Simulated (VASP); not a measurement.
# Cu (Fd-3m) in VASP: further runs

Runs on Cu. Level: LDA. Tasks: single point, relaxation of cell and atoms.

All numbers are computed with VASP 6.6.1; they aren't measurements. Logs are shortened: lines on timing, memory, paths and dates and some standing lists are left out, and cuts for length are marked.

### Step 1. The cell of the first run

The structure is cubic, space group Fd-3m (No. 227). The conventional cell has a = 5.147 Å, b = 5.147 Å, c = 5.147 Å, α = 90.00°, β = 90.00°, γ = 90.00°. Within 2.9 Å of Cu (site symmetry -43m) lie 4 Cu at 2.23 Å.

This isn't the form of Cu at room conditions, which is fcc.

### Step 2. Single point, LDA

Input file INCAR:

```
  PREC = Accurate
  ENCUT = 600
  EDIFF = 1E-6
  ISMEAR = 0
  SIGMA = 0.1
  LREAL = False
  LASPH = True
  NELM = 120
  ALGO = Normal
  ISIF = 2
  LWAVE = False
  LCHARG = True
  GGA = CA
  LELF = True
  LVHAR = True
  NBANDS = 18
  GGA_COMPAT = False
```

Input file KPOINTS:

```
regular mesh
0
Gamma
  9 9 9
```

Input file POSCAR:

```
Cu
1.0
    0.0000000000      2.5737272265      2.5737272265
    2.5737272265      0.0000000000      2.5737272265
    2.5737272265      2.5737272265      0.0000000000
Cu
2
Direct
    0.0000000000      0.0000000000      0.0000000000
    0.2500000000      0.2500000000      0.2500000000
```

Potentials or basis: VASP PAW LDA potentials, release 64 (Cu).

On the command line:

```
$ cat potpaw_LDA.64/Cu/POTCAR > POTCAR
$ mpirun -np 1 vasp_std > vasp.out
```

OUTCAR:

```text
PREC = Accurate
   ENCUT = 600
   EDIFF = 1E-6
   ISMEAR = 0
   LREAL = False
   LASPH = True
   NELM = 120
   ISIF = 2
   GGA = CA

 ion  position               nearest neighbor table
   1  0.000  0.000  0.000-   2 2.23   2 2.23   2 2.23   2 2.23
   2  0.250  0.250  0.250-   1 2.23   1 2.23   1 2.23   1 2.23

  LATTYP: Found a face centered cubic cell.
 ALAT       =     5.1474544530

  Lattice vectors:

 A1 = (   0.0000000000,   2.5737272265,   2.5737272265)
 A2 = (   2.5737272265,   0.0000000000,   2.5737272265)
 A3 = (   2.5737272265,   2.5737272265,   0.0000000000)

Analysis of symmetry for initial positions (statically):
=====================================================================
 Subroutine PRICEL returns:
 Original cell was already a primitive cell.

 Routine SETGRP: Setting up the symmetry group for a
 face centered cubic supercell.

 Subroutine GETGRP returns: Found 48 space group operations
 (whereof 24 operations were pure point group operations)
 out of a pool of 48 trial point group operations.

The static configuration has the point symmetry T_d .
 The point group associated with its full space group is O_h .

Analysis of symmetry for dynamics (positions and initial velocities):
=====================================================================
 Subroutine PRICEL returns:
 Original cell was already a primitive cell.

 Routine SETGRP: Setting up the symmetry group for a
 face centered cubic supercell.

 Subroutine GETGRP returns: Found 48 space group operations
 (whereof 24 operations were pure point group operations)
 out of a pool of 48 trial point group operations.

The dynamic configuration has the point symmetry T_d .
 The point group associated with its full space group is O_h .

 Subroutine INISYM returns: Found 48 space group operations
 (whereof 24 operations are pure point group operations),
 and found     1 'primitive' translations

----------------------------------------------------------------------------------------

                                     Primitive cell

  volume of cell :      34.0971

  direct lattice vectors                    reciprocal lattice vectors
     0.000000000  2.573727226  2.573727226    -0.194270782  0.194270782  0.194270782
     2.573727226  0.000000000  2.573727226     0.194270782 -0.194270782  0.194270782
     2.573727226  2.573727226  0.000000000     0.194270782  0.194270782 -0.194270782

  length of vectors
[... 81 lines left out ...]
   NELM   =    120;   NELMIN=  2; NELMDL= -5     # of ELM steps
   EDIFF  = 0.1E-05   stopping-criterion for ELM
   LREAL  =      F    real-space projection
   EDIFFG = 0.1E-04   stopping-criterion for IOM
   NSW    =      0    number of steps for IOM
   IBRION =     -1    ionic relax: 0-MD 1-quasi-New 2-CG
   NFREE  =      0    steps in history (QN), initial steepest desc. (CG)
   ISIF   =      2    stress and relaxation
   ISYM   =      2    0-nonsym 1-usesym 2-fastsym
   POTIM  = 0.5000    time-step for ionic-motion
   TEBEG  =    0.0;   TEEND  =   0.0 temperature during run
   PSTRESS=    0.0 pullay stress
   NELECT =      22.0000    total number of electrons
   NUPDOWN=      -1.0000    fix difference up-down
   EMIN   =  10.00;   EMAX   =-10.00  energy-range for DOS
   EFERMI =   0.00;   METHOD = LEGACY
   ISMEAR =     0;   SIGMA  =   0.10  broadening in eV -4-tet -1-fermi 0-gaus
   EFERMI_NEDOS =   21; number of points for ismear=-14 and -15
   IALGO  =     38    algorithm
   IMIX   =      4    mixing-type and parameters
     AMIX     =   0.40;   BMIX     =  1.00
     AMIX_MAG =   1.60;   BMIX_MAG =  1.00
  volume/ion in A,a.u.               =      17.05       115.05
  Fermi-wavevector in a.u.,A,eV,Ry     =   1.414631  2.673265 27.227723  2.001181
  Thomas-Fermi vector in A             =   2.536153
   LORBIT       =      0    0 simple, 1 ext, 2 COOP (PROOUT), +10 PAW based schemes
   GGA     = CA    functional components
   LHFCALC =     F    Hartree Fock is set to
   AEXX    =    0.0000 exact exchange contribution
   IVDW    =     0    specifies the selected vdW correction
   LEPSILON=     F    determine dielectric tensor
   LRPA    =     F    only Hartree local field effects (RPA)
 non-spin polarized calculation
 Gauss-broadening in eV      SIGMA  =   0.10
  energy-cutoff  :      600.00
  volume of cell :       34.10
 maximum number of plane-waves:      1153
 NGX is ok and might be reduce to    30

 number of electron      22.0000007 magnetization

 Free energy of the ion-electron system (eV)
  ---------------------------------------------------
  ext. energy  EPLUGINS =         0.00000000
  ---------------------------------------------------
  free energy    TOTEN  =        -6.97461663 eV

  energy without entropy =       -6.97230416  energy(sigma->0) =       -6.97346040

 E-fermi :   3.3888     XC(G=0): -10.8136

 val. band max:        3.3849151144   @ k =  -0.3333   0.4444   0.2222
 cond. band min:       3.5204370669   @ k =   0.4444   0.0000   0.0000
 fundamental gap:      0.1355219525
 Fermi energy:         3.3887859421

 k-point     1 :       0.0000    0.0000    0.0000
  band No.  band energies     occupation
      1      -3.4488      2.00000
      2       0.0650      2.00000
      3       0.0650      2.00000
      4       0.0650      2.00000
      5       0.0798      2.00000
      6       0.0798      2.00000
[... 481 lines left out ...]
      5       0.2014      2.00000
      6       0.7201      2.00000
[... 10 lines left out ...]
     17      24.4947      0.00000
     18      24.4948      0.00000

 [... further k-points ...]

------------------------ aborting loop because EDIFF is reached ----------------------------------------

  FORCE on cell =-STRESS in cart. coord.  units (eV):
  Direction    XX          YY          ZZ          XY          YZ          ZX
  --------------------------------------------------------------------------------------
  -------------------------------------------------------------------------------------
  Total        0.0634912      0.0634912      0.0634912      0.0000000      0.0000000      0.0000000
  in kB        2.9833657      2.9833657      2.9833657      0.0000000      0.0000000      0.0000000
  external PRESSURE =       2.9833657 kB  Pullay stress =       0.0000000 kB

 VOLUME and BASIS-vectors are now :
 -----------------------------------------------------------------------------
  energy-cutoff  :      600.00
  volume of cell :       34.10
      direct lattice vectors                 reciprocal lattice vectors
     0.000000000  2.573727226  2.573727226    -0.194270782  0.194270782  0.194270782
     2.573727226  0.000000000  2.573727226     0.194270782 -0.194270782  0.194270782
     2.573727226  2.573727226  0.000000000     0.194270782  0.194270782 -0.194270782

 POSITION                                       TOTAL-FORCE (eV/Angst)
 -----------------------------------------------------------------------------------
      0.00000      0.00000      0.00000         0.000000      0.000000     -0.000000
      1.28686      1.28686      1.28686        -0.000000     -0.000000      0.000000
 -----------------------------------------------------------------------------------
    total drift:                                0.000000      0.000000      0.000000

  FREE ENERGIE OF THE ION-ELECTRON SYSTEM (eV)
  ---------------------------------------------------
  free  energy   TOTEN  =        -6.9746166312 eV

  energy  without entropy=       -6.9723041638  energy(sigma->0) =       -6.97346040
```

stdout:

```text
POSCAR found type information on POSCAR Cu
 POSCAR found :  1 types and       2 ions
 scaLAPACK will be used
 LDA part: xc-table for (Slater(with rela. corr.)+CA(PZ))
 , standard interpolation
 POSCAR, INCAR and KPOINTS ok, starting setup
 FFT: planning ... GRIDC
 FFT: planning ... GRID_SOFT
 FFT: planning ... GRID
 WAVECAR not read
 entering main loop
```

It took 28 s on 1 thread of Intel Xeon 8481C, shared host; peak memory 0.15 GiB.

What came out:

| Item | Value |
| --- | --- |
| Free energy | -6.9746 eV |
| Pressure | 0.3 GPa |
| Band gap on the k mesh | zero (bands 11 and 12 overlap by 0.71 eV) |

Levels at points of the mesh, in eV from the Fermi level:
| k point | band 8 | band 9 | band 10 | band 11 | band 12 | band 13 | band 14 | band 15 |
| --- | --- | --- | --- | --- | --- | --- | --- | --- |
| (0.00, 0.00, 0.00) | -2.05 | -2.05 | -1.26 | -1.26 | 10.60 | 10.60 | 10.60 | 11.41 |

### Step 3. Relaxation of cell and atoms, LDA

This run uses another cell than the first one, of 15.35 Å³/atom.

Input file INCAR:

```
ALGO = Normal
EDIFF = 1E-7
EDIFFG = -0.01
ENCUT = 600
GGA_COMPAT = False
IBRION = 2
ISIF = 3
ISMEAR = 0
LASPH = True
LCHARG = False
LREAL = False
LWAVE = False
NELM = 120
NELMIN = 4
NSW = 60
PREC = Accurate
SIGMA = 0.1
```

Input file KPOINTS:

```
k-points
0
Gamma
  9 9 9
```

Input file POSCAR:

```
Cu
1.0
    0.0000000000      2.4850000000      2.4850000000
    2.4850000000      0.0000000000      2.4850000000
    2.4850000000      2.4850000000      0.0000000000
Cu
2
Direct
    0.0000000000      0.0000000000      0.0000000000
    0.2500000000      0.2500000000      0.2500000000
```

Potentials or basis: VASP PAW LDA potentials, release 64 (Cu).

On the command line:

```
$ cat potpaw_LDA.64/Cu/POTCAR > POTCAR
$ mpirun -np 1 vasp_std > vasp.out
```

It took 42 s on 1 thread of Intel Xeon (Emerald Rapids), shared host; peak memory 0.15 GiB.

It converged, with:

| Item | Value |
| --- | --- |
| Free energy | -6.9746 eV |
| Relaxed volume | 17.15 Å³/atom |
| Relaxed cell | a = 3.647 Å, b = 3.647 Å, c = 3.647 Å, α = 60.00°, β = 60.00°, γ = 60.00° |
| Space group after relaxing (to 0.1 Å) | Fd-3m (No. 227) |
| Energy gained by relaxing | 57.1 meV/atom |
| Ionic steps | 3 |
| Pressure after relaxing | 0.1 GPa |
| Band gap on the k mesh | zero (bands 11 and 12 overlap by 0.70 eV) |

Step by step:
| step | energy change (eV) | largest force (eV/Å) | pressure (GPa) | volume (Å³) |
| --- | --- | --- | --- | --- |
| 1 | 0.0000 | 0.0000 | 11.23 | 30.69 |
| 2 | -0.1018 | 0.0000 | -2.78 | 35.72 |
| 3 | -0.1143 | 0.0000 | 0.06 | 34.30 |

Final structure:
```
Cu
1.0
     0.00000    2.57892    2.57892
     2.57892    0.00000    2.57892
     2.57892    2.57892    0.00000
Cu
2
Direct
  0.00000 0.00000 0.00000
  0.25000 0.25000 0.25000
```

Levels at points of the mesh, in eV from the Fermi level:
```tsv
k point	band 7	band 8	band 9	band 10	band 11	band 12	band 13	band 14	band 15
(0.00, 0.00, 0.00)	-2.04	-2.04	-2.04	-1.25	-1.25	10.56	10.56	10.56	11.37
```

The gap in the log of VASP goes by the Fermi energy; the results here count the filled bands.